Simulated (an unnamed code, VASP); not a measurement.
KSrRe4: VASP beside the unnamed code

```
K Sr Re
1.0
     0.00000    3.90079    3.90079
     3.90079    0.00000    3.90079
     3.90079    3.90079    0.00000
K Sr Re
1 1 4
Direct
  0.00000 0.00000 0.00000
  0.75000 0.75000 0.75000
  0.37461 0.37461 0.87616
  0.87616 0.37461 0.37461
  0.37461 0.37461 0.37461
  0.37461 0.87616 0.37461
```

Change from the starting cell: species swapped into the NdInNi4 type (F-43m, No. 216).

Alike in both runs: functional PBE; k mesh 4 × 4 × 4; occupations gaussian, width 0.1 eV; no spin polarisation.

The unnamed code relaxed the structure, and its values are those at the end. VASP's run is a single point on that final structure, the one shown.

|  | VASP | unnamed code |
| --- | --- | --- |
| version | VASP 6.6.1 | unnamed code |
| potentials or method | VASP PAW PBE potentials, release 64 (K_sv, Sr_sv, Re) | scalar-relativistic, plane waves, PAW |
| plane-wave cutoff (eV) | 520 | 420 |
| valence electrons in the cell | 47 | 79 |

```tsv
	VASP	unnamed code	unnamed code less VASP
gap on the k mesh at the Fermi level (eV)	none	none	-
pressure (GPa)	0.0	0.2	+0.19
rms of the force components (eV/Å)	0.013	0.016	+0.0027
```

A gap of «none» marks a metal or a gap that the smearing closes. The functional is the same, so the differences come from potentials, cutoffs and numerics. VASP's potentials hold 47 valence electrons a cell and the unnamed code's 79, so a difference there can come from the potentials and not from the codes.

Neither program's run includes spin-orbit coupling.

Time and hardware:

- unnamed code: 22 s of wall time on 1 thread of an Intel Xeon Platinum 8259CL (Skylake/Cascade Lake), started by `dft run input.yaml --threads 1 --pin off --max-ram 2560MiB --backend cpu --events-out ev --progress --plain --runs-dir out`.

Each time is that of a single run on a host shared with other jobs, which can slow it. The unnamed code's time covers its whole relaxation, of 5 steps. The unnamed code was a development build. These times show the scale of the cost.
